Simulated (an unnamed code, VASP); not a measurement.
## Two plane-wave programs on Rb

```
Rb
1.0
    -4.36261    4.36261    2.35498
     4.36261   -4.36261    2.35498
     4.36261    4.36261   -2.35498
Rb
2
Cartesian
  0.0000 0.0000 0.0000
  0.0000 4.3626 1.1775
```

Alike in both runs: functional PBEsol; k mesh 14 × 14 × 14; occupations gaussian, width 0.1 eV; no spin polarisation.

The unnamed code relaxed the structure, and its values are those at the end. VASP's run is a single point on that final structure, the one shown.

|  | VASP | unnamed code |
| --- | --- | --- |
| version | VASP 6.6.1 | unnamed code |
| potentials or method | VASP PAW PBE potentials, release 64 (Rb_sv) | scalar-relativistic, plane waves, PAW |
| plane-wave cutoff (eV) | 520 | 420 |
| valence electrons in the cell | 18 | 18 |

```csv
,VASP,unnamed code,unnamed code less VASP
gap on the k mesh at the Fermi level (eV),none,none,-
pressure (GPa),0.0,0.0,0.00
```

VASP's potentials were made for PBE, not for PBEsol. A gap of «none» marks a metal or a gap that the smearing closes.
